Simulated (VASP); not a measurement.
# CsPbCl3 (Pm-3m) in VASP: further runs, part 2 of 2

VASP 6.6.1.

## Step 3: Single point, PBE

File INCAR:

```
SYSTEM = CsPbCl3
  PREC = Accurate
  ENCUT = 500
  EDIFF = 1E-6
  ISMEAR = 0
  SIGMA = 0.1
  LREAL = .False.
  LASPH = .True.
  NELM = 120
  ALGO = Normal
  ISIF = 2
  LWAVE = .False.
  LCHARG = .False.
  GGA = PE
  NBANDS = 30
  GGA_COMPAT = .False.
```

File KPOINTS:

```
regular mesh
0
Gamma
  4 4 4
  0 0 0
```

File POSCAR:

```
CsPbCl3
1.0
    5.6798447700      0.0000000000      0.0000000000
    0.0000000000      5.6798447700      0.0000000000
    0.0000000000      0.0000000000      5.6798447700
Cs Pb Cl
1 1 3
Direct
    0.0000000000      0.0000000000      0.0000000000
    0.5000000000      0.5000000000      0.5000000000
    0.0000000000      0.5000000000      0.5000000000
    0.5000000000      0.0000000000      0.5000000000
    0.5000000000      0.5000000000      0.0000000000
```

Potentials or basis: VASP PAW PBE potentials, release 64 (Cs_sv, Pb_d, Cl).

Command:

```sh
$ cat potpaw_PBE.64/Cs_sv/POTCAR potpaw_PBE.64/Pb_d/POTCAR potpaw_PBE.64/Cl/POTCAR > POTCAR
$ mpirun -np 1 vasp_std > vasp.out
```

OUTCAR:

```text
SYSTEM = CsPbCl3
   PREC = Accurate
   ENCUT = 500
   EDIFF = 1E-6
   ISMEAR = 0
   LREAL = .False.
   LASPH = .True.
   NELM = 120
   ISIF = 2
   GGA = PE

 ion  position               nearest neighbor table
   1  0.000  0.000  0.000-
   2  0.500  0.500  0.500-   3 2.84   4 2.84   5 2.84   5 2.84   4 2.84   3 2.84
   3  0.000  0.500  0.500-   2 2.84   2 2.84
   4  0.500  0.000  0.500-   2 2.84   2 2.84
   5  0.500  0.500  0.000-   2 2.84   2 2.84

  LATTYP: Found a simple cubic cell.
 ALAT       =     5.6798447700

  Lattice vectors:

 A1 = (   5.6798447700,   0.0000000000,   0.0000000000)
 A2 = (   0.0000000000,   5.6798447700,   0.0000000000)
 A3 = (   0.0000000000,   0.0000000000,   5.6798447700)

Analysis of symmetry for initial positions (statically):
=====================================================================
 Subroutine PRICEL returns:
 Original cell was already a primitive cell.

 Routine SETGRP: Setting up the symmetry group for a
 simple cubic supercell.

 Subroutine GETGRP returns: Found 48 space group operations
 (whereof 48 operations were pure point group operations)
 out of a pool of 48 trial point group operations.

The static configuration has the point symmetry O_h .

Analysis of symmetry for dynamics (positions and initial velocities):
=====================================================================
 Subroutine PRICEL returns:
 Original cell was already a primitive cell.

 Routine SETGRP: Setting up the symmetry group for a
 simple cubic supercell.

 Subroutine GETGRP returns: Found 48 space group operations
 (whereof 48 operations were pure point group operations)
 out of a pool of 48 trial point group operations.

The dynamic configuration has the point symmetry O_h .

 Subroutine INISYM returns: Found 48 space group operations
 (whereof 48 operations are pure point group operations),
 and found     1 'primitive' translations

----------------------------------------------------------------------------------------

                                     Primitive cell

  volume of cell :     183.2354

  direct lattice vectors                    reciprocal lattice vectors
     5.679844770  0.000000000  0.000000000     0.176061150  0.000000000  0.000000000
     0.000000000  5.679844770  0.000000000     0.000000000  0.176061150  0.000000000
     0.000000000  0.000000000  5.679844770     0.000000000  0.000000000  0.176061150

  length of vectors
     5.679844770  5.679844770  5.679844770     0.176061150  0.176061150  0.176061150

  position of ions in fractional coordinates (direct lattice)
     0.000000000  0.000000000  0.000000000
     0.500000000  0.500000000  0.500000000
     0.000000000  0.500000000  0.500000000
     0.500000000  0.000000000  0.500000000
     0.500000000  0.500000000  0.000000000

  ion indices of the primitive-cell ions
   primitive index   ion index
                 1           1
                 2           2
                 3           3
                 4           4
                 5           5

[... 21 lines left out ...]
 Subroutine IBZKPT returns following result:
 ===========================================

 Found     10 irreducible k-points:

 Following reciprocal coordinates:
            Coordinates               Weight
  0.000000  0.000000  0.000000      1.000000
  0.250000  0.000000  0.000000      6.000000
  0.500000  0.000000  0.000000      3.000000
  0.250000  0.250000  0.000000     12.000000
  0.500000  0.250000  0.000000     12.000000
  0.500000  0.500000  0.000000      3.000000
  0.250000  0.250000  0.250000      8.000000
  0.500000  0.250000  0.250000     12.000000
  0.500000  0.500000  0.250000      6.000000
  0.500000  0.500000  0.500000      1.000000
   k-points           NKPTS =     10   k-points in BZ     NKDIM =     10   number of bands    NBANDS=     30
   number of dos      NEDOS =    301   number of ions     NIONS =      5
   total plane-waves  NPLWV =  74088
   dimension x,y,z NGX =    42 NGY =   42 NGZ =   42
   dimension x,y,z NGXF=    84 NGYF=   84 NGZF=   84
   ions per type =               1   1   3
   NGX,Y,Z   is equivalent  to a cutoff of  12.29, 12.29, 12.29 a.u.
   NGXF,Y,Z  is equivalent  to a cutoff of  24.59, 24.59, 24.59 a.u.
 SYSTEM =  CsPbCl3
   PREC   = accura    normal or accurate (medium, high low for compatibility)
   ISTART =      0    job   : 0-new  1-cont  2-samecut
   ICHARG =      2    charge: 1-file 2-atom 10-const
   ISPIN  =      1    spin polarized calculation?
   LNONCOLLINEAR =      F non collinear calculations
   LSORBIT =      F    spin-orbit coupling
   LASPH  =      T    aspherical Exc in radial PAW
   ENCUT  =  500.0 eV  36.75 Ry    6.06 a.u.  10.36 10.36 10.36*2*pi/ulx,y,z
   NELM   =    120;   NELMIN=  2; NELMDL= -5     # of ELM steps
   EDIFF  = 0.1E-05   stopping-criterion for ELM
   LREAL  =      F    real-space projection
   EDIFFG = 0.1E-04   stopping-criterion for IOM
   NSW    =      0    number of steps for IOM
   IBRION =     -1    ionic relax: 0-MD 1-quasi-New 2-CG
   NFREE  =      0    steps in history (QN), initial steepest desc. (CG)
   ISIF   =      2    stress and relaxation
   ISYM   =      2    0-nonsym 1-usesym 2-fastsym
   POTIM  = 0.5000    time-step for ionic-motion
   TEBEG  =    0.0;   TEEND  =   0.0 temperature during run
   PSTRESS=    0.0 pullay stress
   NELECT =      44.0000    total number of electrons
   NUPDOWN=      -1.0000    fix difference up-down
   EMIN   =  10.00;   EMAX   =-10.00  energy-range for DOS
   EFERMI =   0.00;   METHOD = LEGACY
   ISMEAR =     0;   SIGMA  =   0.10  broadening in eV -4-tet -1-fermi 0-gaus
   EFERMI_NEDOS =   21; number of points for ismear=-14 and -15
   IALGO  =     38    algorithm
   IMIX   =      4    mixing-type and parameters
     AMIX     =   0.40;   BMIX     =  1.00
     AMIX_MAG =   1.60;   BMIX_MAG =  1.00
  volume/ion in A,a.u.               =      36.65       247.31
  Fermi-wavevector in a.u.,A,eV,Ry     =   1.017550  1.922891 14.087592  1.035409
  Thomas-Fermi vector in A             =   2.150958
   LORBIT       =      0    0 simple, 1 ext, 2 COOP (PROOUT), +10 PAW based schemes
   GGA     = PE    functional components
   LHFCALC =     F    Hartree Fock is set to
   AEXX    =    0.0000 exact exchange contribution
   IVDW    =     0    specifies the selected vdW correction
   LEPSILON=     F    determine dielectric tensor
   LRPA    =     F    only Hartree local field effects (RPA)
 non-spin polarized calculation
 Gauss-broadening in eV      SIGMA  =   0.10
  energy-cutoff  :      500.00
  volume of cell :      183.24
 maximum number of plane-waves:      4697
 NGX is ok and might be reduce to    42

 number of electron      44.0000021 magnetization

 Free energy of the ion-electron system (eV)
  ---------------------------------------------------
  ext. energy  EPLUGINS =         0.00000000
  ---------------------------------------------------
  free energy    TOTEN  =       -17.53566212 eV

  energy without entropy =      -17.53566212  energy(sigma->0) =      -17.53566212

 E-fermi :   1.7863     XC(G=0):  -7.6508

 val. band max:        1.3067797486   @ k =   0.5000   0.5000   0.5000
 cond. band min:       3.4100790751   @ k =   0.5000   0.5000   0.5000
 fundamental gap:      2.1032993265
 Fermi energy:         1.7863361330

 k-point     1 :       0.0000    0.0000    0.0000
  band No.  band energies     occupation
      1     -19.8614      2.00000
      2     -15.3278      2.00000
      3     -15.3278      2.00000
      4     -15.1372      2.00000
      5     -15.1372      2.00000
      6     -15.1372      2.00000
[... 319 lines left out ...]
     29       7.0715      0.00000
     30       8.2359      0.00000

------------------------ aborting loop because EDIFF is reached ----------------------------------------

  FORCE on cell =-STRESS in cart. coord.  units (eV):
  Direction    XX          YY          ZZ          XY          YZ          ZX
  --------------------------------------------------------------------------------------
  -------------------------------------------------------------------------------------
  Total        0.7977455      0.7977455      0.7977455      0.0000000      0.0000000      0.0000000
  in kB        6.9753430      6.9753430      6.9753430      0.0000000      0.0000000      0.0000000
  external PRESSURE =       6.9753430 kB  Pullay stress =       0.0000000 kB

 VOLUME and BASIS-vectors are now :
 -----------------------------------------------------------------------------
  energy-cutoff  :      500.00
  volume of cell :      183.24
      direct lattice vectors                 reciprocal lattice vectors
     5.679844770  0.000000000  0.000000000     0.176061150  0.000000000  0.000000000
     0.000000000  5.679844770  0.000000000     0.000000000  0.176061150  0.000000000
     0.000000000  0.000000000  5.679844770     0.000000000  0.000000000  0.176061150

 POSITION                                       TOTAL-FORCE (eV/Angst)
 -----------------------------------------------------------------------------------
      0.00000      0.00000      0.00000         0.000000      0.000000      0.000000
      2.83992      2.83992      2.83992         0.000000      0.000000      0.000000
      0.00000      2.83992      2.83992         0.000000      0.000000      0.000000
      2.83992      0.00000      2.83992         0.000000      0.000000      0.000000
      2.83992      2.83992      0.00000         0.000000      0.000000      0.000000
 -----------------------------------------------------------------------------------
    total drift:                                0.000000     -0.000000     -0.000000

  FREE ENERGIE OF THE ION-ELECTRON SYSTEM (eV)
  ---------------------------------------------------
  free  energy   TOTEN  =       -17.5356621195 eV

  energy  without entropy=      -17.5356621195  energy(sigma->0) =      -17.53566212
```

OSZICAR:

```text
N       E                     dE             d eps       ncg     rms          rms(c)
DAV:   1     0.395219720715E+03    0.39522E+03   -0.18809E+04   600   0.130E+03
DAV:   2     0.315790149910E+02   -0.36364E+03   -0.34698E+03   710   0.304E+02
DAV:   3    -0.168269345199E+02   -0.48406E+02   -0.48020E+02   770   0.120E+02
DAV:   4    -0.184064485723E+02   -0.15795E+01   -0.15746E+01   772   0.280E+01
DAV:   5    -0.184619458338E+02   -0.55497E-01   -0.55470E-01   734   0.440E+00    0.507E+00
DAV:   6    -0.175670527565E+02    0.89489E+00   -0.15534E+00   830   0.126E+01    0.332E+00
DAV:   7    -0.175221160556E+02    0.44937E-01   -0.61878E-01   890   0.432E+00    0.189E+00
DAV:   8    -0.175375829938E+02   -0.15467E-01   -0.82168E-02   814   0.224E+00    0.294E-01
DAV:   9    -0.175350123304E+02    0.25707E-02   -0.18827E-02   920   0.105E+00    0.135E-01
DAV:  10    -0.175355844373E+02   -0.57211E-03   -0.20043E-03   704   0.261E-01    0.543E-02
DAV:  11    -0.175356603672E+02   -0.75930E-04   -0.18623E-04   816   0.107E-01    0.110E-02
DAV:  12    -0.175356621092E+02   -0.17420E-05   -0.24256E-05   796   0.538E-02    0.374E-03
DAV:  13    -0.175356621195E+02   -0.10234E-07   -0.21315E-06   730   0.791E-03
   1 F= -.17535662E+02 E0= -.17535662E+02  d E =-.906958E-13
```

Wall time 49 s (1 thread of Intel Xeon Platinum 8375C at 2.90GHz (Ice Lake), shared host); peak memory 0.27 GiB.

What came out:

| Item | Value |
| --- | --- |
| Free energy | -17.5357 eV |
| Pressure | 0.7 GPa |
| Band gap on the k mesh | 2.10 eV |

Caveat: spin-orbit coupling is left out, which moves the levels of the heavy elements. A k mesh can miss the band edges.

## Step 4: Single point, PBE+D3(BJ)

File INCAR:

```
SYSTEM = CsPbCl3
PREC     = Accurate       ! precision mode
ENCUT    = 500            ! plane-wave cutoff, eV
EDIFF    = 1E-6           ! SCF threshold, eV
ISMEAR   = 0              ! smearing method
SIGMA    = 0.1            ! smearing width, eV
LREAL    = .False.        ! projectors in reciprocal space
LASPH    = .True.         ! aspherical terms in the spheres
NELM     = 120            ! most SCF steps
ALGO     = Normal         ! electronic algorithm
ISIF     = 2              ! what is computed and relaxed
LWAVE    = .False.        ! write WAVECAR
LCHARG   = .False.        ! write CHGCAR
GGA      = PE             ! functional
IVDW     = 12             ! dispersion correction
NBANDS   = 30             ! bands
GGA_COMPAT= .False.
```

File KPOINTS:

```
Automatic mesh
0
Gamma
  4 4 4
  0 0 0
```

POSCAR is that of step 3.

Command:

```sh
$ cat potpaw_PBE.64/Cs_sv/POTCAR potpaw_PBE.64/Pb_d/POTCAR potpaw_PBE.64/Cl/POTCAR > POTCAR
$ mpirun -np 1 vasp_std > vasp.out
```

It took 50 s on 1 thread of Intel Xeon Platinum 8375C at 2.90GHz (Ice Lake), shared host; peak memory 0.27 GiB.

The run converged. Its results:

| Property | Result |
| --- | --- |
| Free energy | -18.4994 eV |
| Pressure | -0.1 GPa |
| Band gap on the k mesh | 2.10 eV |
| Dispersion energy per atom | -0.193 eV |

Levels at points of the mesh, in eV from the valence-band top:
```csv
k point,band 20,band 21,band 22,band 23,band 24,band 25
"(0.00, 0.00, 0.00)",-2.24,-2.24,-2.24,3.54,4.56,4.56
"(0.50, 0.00, 0.00)",-2.34,-2.34,-1.54,3.10,4.87,5.38
"(0.50, 0.50, 0.00)",-2.49,-1.95,-0.75,2.64,2.64,5.01
"(0.50, 0.50, 0.50)",-1.94,-1.94,0.00,2.10,2.10,2.10
```

Caveat: spin-orbit coupling is left out, which moves the levels of the heavy elements.

## Step 5: Summary

```csv
level,k mesh,smearing,gap on the mesh (eV),pressure (GPa)
PBE+D3(BJ),"2 × 2 × 2, shifted",gaussian 0.01 eV,2.91,0.2
PBE,4 × 4 × 4,gaussian 0.1 eV,2.10,0.7
PBE+D3(BJ),4 × 4 × 4,gaussian 0.1 eV,2.10,-0.1
```

Alike in all rows: task single point; potentials or basis VASP PAW PBE potentials, release 64 (Cs_sv, Pb_d, Cl); no spin polarisation; cell as given; cutoff (eV) 500.

Caveats: some runs use coarse meshes; spin-orbit coupling is left out, which moves the levels of the heavy elements; a shifted mesh leaves out Γ, where band edges can lie (at least some runs).

Total energies depend on the potentials used, so only differences within one code and one set of settings carry meaning.
